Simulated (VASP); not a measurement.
# CoSn3 (Pm-3m) in VASP: a series of runs, part 2 of 2

VASP 6.6.1. Earlier steps stand in the parts before.

## 4. Single point, PBEsol

This run uses another cell than the first one, of 23.39 Å³/atom.

Input file INCAR:

```
SYSTEM = CoSn3
ALGO     = Fast           ! electronic algorithm
EDIFF    = 1E-6           ! SCF threshold, eV
ENCUT    = 520            ! plane-wave cutoff, eV
GGA      = PS             ! functional
ISIF     = 2              ! what is computed and relaxed
ISMEAR   = 0              ! smearing method
LASPH    = .True.         ! aspherical terms in the spheres
LCHARG   = .True.         ! write CHGCAR
LELF     = .True.         ! ELF
LREAL    = .False.        ! projectors in reciprocal space
LVHAR    = .True.       
LWAVE    = .False.        ! write WAVECAR
NBANDS   = 34             ! bands
NELM     = 100            ! most SCF steps
PREC     = Accurate       ! precision mode
SIGMA    = 0.1            ! smearing width, eV
```

Input file KPOINTS:

```
k-points
0
Gamma
  10 10 10
  0 0 0
```

Input file POSCAR:

```
CoSn3
1.0
    4.5396214365      0.0000000000      0.0000000000
    0.0000000000      4.5396214365      0.0000000000
    0.0000000000      0.0000000000      4.5396214365
Sn Co
3 1
Direct
    0.0000000000      0.5000000000      0.5000000000
    0.5000000000      0.0000000000      0.5000000000
    0.5000000000      0.5000000000      0.0000000000
    0.0000000000      0.0000000000      0.0000000000
```

Potentials or basis: VASP PAW PBE potentials, release 64 (Sn_d, Co).

Started as:

```sh
$ cat potpaw_PBE.64/Sn_d/POTCAR potpaw_PBE.64/Co/POTCAR > POTCAR
$ mpirun -np 1 vasp_std > vasp.out
```

OUTCAR:

```text
SYSTEM = CoSn3
   EDIFF = 1E-6
   ENCUT = 520
   GGA = PS
   ISIF = 2
   ISMEAR = 0
   LASPH = .True.
   LREAL = .False.
   NELM = 100
   PREC = Accurate

 ion  position               nearest neighbor table
   1  0.000  0.500  0.500-   2 3.21   3 3.21   4 3.21   3 3.21   4 3.21   2 3.21   4 3.21   4 3.21
                             2 3.21   3 3.21   3 3.21   2 3.21
   2  0.500  0.000  0.500-   1 3.21   3 3.21   4 3.21   3 3.21   4 3.21   1 3.21   3 3.21   3 3.21
                             1 3.21   4 3.21   4 3.21   1 3.21
[... 1095 lines left out ...]
  --------------------------------------------------------------------------------------
  -------------------------------------------------------------------------------------
  Total       -3.9192202     -3.9192202     -3.9192202      0.0000000      0.0000000      0.0000000
  in kB      -67.1199053    -67.1199053    -67.1199053      0.0000000      0.0000000      0.0000000
  external PRESSURE =     -67.1199053 kB  Pullay stress =       0.0000000 kB

 VOLUME and BASIS-vectors are now :
 -----------------------------------------------------------------------------
  energy-cutoff  :      520.00
  volume of cell :       93.55
      direct lattice vectors                 reciprocal lattice vectors
     4.539621437  0.000000000  0.000000000     0.220282685  0.000000000  0.000000000
     0.000000000  4.539621437  0.000000000     0.000000000  0.220282685  0.000000000
     0.000000000  0.000000000  4.539621437     0.000000000  0.000000000  0.220282685

 POSITION                                       TOTAL-FORCE (eV/Angst)
 -----------------------------------------------------------------------------------
      0.00000      2.26981      2.26981         0.000000      0.000000      0.000000
      2.26981      0.00000      2.26981         0.000000      0.000000      0.000000
      2.26981      2.26981      0.00000         0.000000      0.000000      0.000000
      0.00000      0.00000      0.00000         0.000000      0.000000      0.000000
 -----------------------------------------------------------------------------------
    total drift:                                0.000000      0.000000      0.000000

  FREE ENERGIE OF THE ION-ELECTRON SYSTEM (eV)
  ---------------------------------------------------
  free  energy   TOTEN  =       -18.5011488615 eV

  energy  without entropy=      -18.4771002561  energy(sigma->0) =      -18.48912456
```

It took 1.9 min on 1 thread of AMD EPYC 9R45 (Zen 5), shared host; peak memory 0.27 GiB.

What came out:

| Quantity | Value |
| --- | --- |
| Free energy | -18.5011 eV |
| Pressure | -6.7 GPa |
| Band gap on the k mesh | zero (an odd number of electrons rules out a gap without spin polarisation) |

Levels at points of the mesh, in eV from the Fermi level:
| k point | band 21 | band 22 | band 23 | band 24 | band 25 | band 26 | band 27 | band 28 | band 29 | band 30 |
| --- | --- | --- | --- | --- | --- | --- | --- | --- | --- | --- |
| (0.00, 0.00, 0.00) | -3.09 | -0.54 | -0.54 | -0.54 | -0.14 | -0.14 | 0.24 | 3.01 | 3.01 | 3.01 |
| (0.50, 0.00, 0.00) | -1.45 | -0.62 | -0.53 | -0.14 | -0.14 | 0.21 | 0.27 | 0.27 | 0.83 | 1.99 |
| (0.50, 0.50, 0.00) | -1.26 | -0.67 | -0.44 | -0.40 | 0.23 | 0.26 | 1.13 | 1.13 | 1.89 | 1.89 |
| (0.50, 0.50, 0.50) | -3.80 | -3.80 | -0.87 | -0.35 | -0.35 | -0.14 | -0.14 | -0.14 | 6.94 | 6.94 |

Caveat: the cell stands under tension; the PAW data sets were made with another functional, which shifts forces and pressure a little; spin-orbit coupling is left out, which moves the levels of the heavy elements; the run has no spin polarisation. Spin polarisation is off, so any magnetic state and its effect on volume and gap are missing.

## 5. Single point, PBEsol

This run uses another cell than the first one, of 25.09 Å³/atom.

Input file INCAR:

```
SYSTEM = CoSn3
PREC = Accurate ; ENCUT = 520
EDIFF = 1E-6 ; ISMEAR = 0
SIGMA = 0.1 ; LREAL = .FALSE.
LASPH = .TRUE. ; NELM = 100
ALGO = Fast ; ISIF = 2
LWAVE = .FALSE. ; LCHARG = .FALSE.
GGA = PS ; NBANDS = 34
```

Input file KPOINTS:

```
regular mesh
0
G
  10 10 10
  0 0 0
```

Input file POSCAR:

```
CoSn3
1.0
    4.6471077838      0.0000000000      0.0000000000
    0.0000000000      4.6471077838      0.0000000000
    0.0000000000      0.0000000000      4.6471077838
Sn Co
3 1
Direct
    0.0000000000      0.5000000000      0.5000000000
    0.5000000000      0.0000000000      0.5000000000
    0.5000000000      0.5000000000      0.0000000000
    0.0000000000      0.0000000000      0.0000000000
```

Started as:

```sh
$ cat potpaw_PBE.64/Sn_d/POTCAR potpaw_PBE.64/Co/POTCAR > POTCAR
$ mpirun -np 1 vasp_std > vasp.out
```

Wall time 2 min (1 thread of AMD EPYC 9R45 (Zen 5), shared host); peak memory 0.28 GiB.

It converged, with:

```yaml
Free_energy: -18.1606 eV
Pressure: -9.1 GPa
Band_gap_on_the_k_mesh: zero (an odd number of electrons rules out a gap without spin polarisation)
```

Levels at points of the mesh, in eV from the Fermi level:
```
           k point  band 23  band 24  band 25  band 26  band 27  band 28
(0.00, 0.00, 0.00)    -0.46    -0.46    -0.16    -0.16     0.27     2.87
(0.50, 0.00, 0.00)    -0.45    -0.05    -0.05     0.08     0.27     0.27
(0.50, 0.50, 0.00)    -0.36    -0.33     0.11     0.31     1.02     1.02
(0.50, 0.50, 0.50)    -0.78    -0.28    -0.28    -0.13    -0.13    -0.13
```

Caveat: the cell stands under tension; the PAW data sets were made with another functional, which shifts forces and pressure a little; spin-orbit coupling is left out, which moves the levels of the heavy elements; the run has no spin polarisation. Spin polarisation is off, so any magnetic state and its effect on volume and gap are missing.

## 6. Summary

| cell | gap on the mesh (eV) | pressure (GPa) |
| --- | --- | --- |
| a = 4.398 Å, 4 atoms | none | -1.3 |
| a = 4.456 Å, 4 atoms | none | -3.8 |
| a = 4.540 Å, 4 atoms | none | -6.7 |
| a = 4.647 Å, 4 atoms | none | -9.1 |

Alike in all rows: task single point; level PBEsol; potentials or basis VASP PAW PBE potentials, release 64 (Sn_d, Co); no spin polarisation; k mesh 10 × 10 × 10; cutoff (eV) 520; smearing gaussian 0.1 eV.

Caveats: the PAW data sets were made with another functional, which shifts forces and pressure a little; spin-orbit coupling is left out, which moves the levels of the heavy elements; the run has no spin polarisation; the cell stands under tension (at least some runs).

Total energies depend on the potentials used, so only differences within one code and one set of settings carry meaning.
